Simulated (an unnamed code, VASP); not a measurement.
**CdF2: VASP beside the unnamed code**

File INCAR:

```
  PREC = Accurate
  ENCUT = 520
  EDIFF = 1E-7
  ISMEAR = 0
  SIGMA = 0.05
  LREAL = False
  LASPH = True
  NELM = 100
  ALGO = Normal
  ISIF = 2
  LWAVE = False
  LCHARG = False
  LDIPOL = True
  IDIPOL = 3
  DIPOL = 0.5 0.5 0.500
  GGA = PE
  IBRION = 2
  NSW = 80
  EDIFFG = -0.02
  KPAR = 4
```

The input KPOINTS:

```
Automatic mesh
0
Gamma
  9 9 1
```

POSCAR

```
CdF2
1.0
    3.8758283823      0.0000000000      0.0000000000
   -1.9379141912      3.3565658398      0.0000000000
    0.0000000000      0.0000000000     26.0761021784
F Cd
8 4
Direct
    0.0000000000      0.0000000000      0.2876196737
    0.3333333333      0.6666666667      0.3482997669
    0.6666666667      0.3333333333      0.4089798602
    0.0000000000      0.0000000000      0.4696599534
    0.3333333333      0.6666666667      0.5303400466
    0.6666666667      0.3333333333      0.5910201398
    0.0000000000      0.0000000000      0.6517002331
    0.3333333333      0.6666666667      0.7123803263
    0.6666666667      0.3333333333      0.3179597203
    0.3333333333      0.6666666667      0.4393199068
    0.0000000000      0.0000000000      0.5606800932
    0.6666666667      0.3333333333      0.6820402797
```

Input for the unnamed code:

```yaml
crystal:
  lattice:
    - [3.8758283823, 0.0, 0.0]
    - [-1.9379141912, 3.3565658398, 0.0]
    - [0.0, 0.0, 26.0761021784]
  atoms:
    - { symbol: F, position: [0.0, 0.0, 0.2876196737] }
    - { symbol: Cd, position: [0.6666666667, 0.3333333333, 0.3179597203] }
    - { symbol: F, position: [0.3333333333, 0.6666666667, 0.3482997669] }
    - { symbol: F, position: [0.6666666667, 0.3333333333, 0.4089798602] }
    - { symbol: Cd, position: [0.3333333333, 0.6666666667, 0.4393199068] }
    - { symbol: F, position: [0.0, 0.0, 0.4696599534] }
    - { symbol: F, position: [0.3333333333, 0.6666666667, 0.5303400466] }
    - { symbol: Cd, position: [0.0, 0.0, 0.5606800932] }
    - { symbol: F, position: [0.6666666667, 0.3333333333, 0.5910201398] }
    - { symbol: F, position: [0.0, 0.0, 0.6517002331] }
    - { symbol: Cd, position: [0.6666666667, 0.3333333333, 0.6820402797] }
    - { symbol: F, position: [0.3333333333, 0.6666666667, 0.7123803263] }
basis:
  ecutwfc: 420
kpoints:
  mp_grid: { grid: [9, 9, 1] }
hamiltonian:
  xc: pbe
scf:
  occupations: { method: gaussian, width: 0.05 }
output:
  forces: true
  eigenvalues: true
  write_density: true
  write_potential: true
  elf: true
  volumetric_format: npy
relax:
  adjacent_minimum: "off"
  f_tol: 0.02
  max_steps: 60
efield:
  axis: 3
  dipole_correction: true
  ramp_width: 0.04
```

Alike in both runs: task relaxation of the atoms; functional PBE; k mesh 9 × 9 × 1; occupations gaussian, width 0.05 eV; no spin polarisation.

|  | VASP | unnamed code |
| --- | --- | --- |
| version | VASP 6.6.1 | unnamed code |
| potentials or method | VASP PAW PBE potentials, release 64 (F, Cd) | scalar-relativistic, plane waves, PAW |
| plane-wave cutoff (eV) | 520 | 420 |
| valence electrons in the cell | 104 | 136 |

```csv
,VASP,unnamed code,unnamed code less VASP
"gap on the k mesh at the Fermi level, each at its own relaxed structure (eV)",3.03,3.08,+0.050
```

VASP's potentials hold 104 valence electrons a cell and the unnamed code's 136, so a difference there can come from the potentials and not from the codes. The unnamed code's warnings: xc potential rough in thin density.

Cost of the runs:

- unnamed code: 45 s of wall time on 4 threads of an Intel Xeon at 2.5 GHz (Skylake/Cascade Lake), started by `dft run input.yaml --threads 4 --pin off --max-ram 8192MiB --backend cpu --events-out ev --progress --plain --runs-dir out`.

Each time is that of a single run on a shared host, so it is rough. The unnamed code's time covers its whole relaxation, of 2 steps. The unnamed code was a development build.
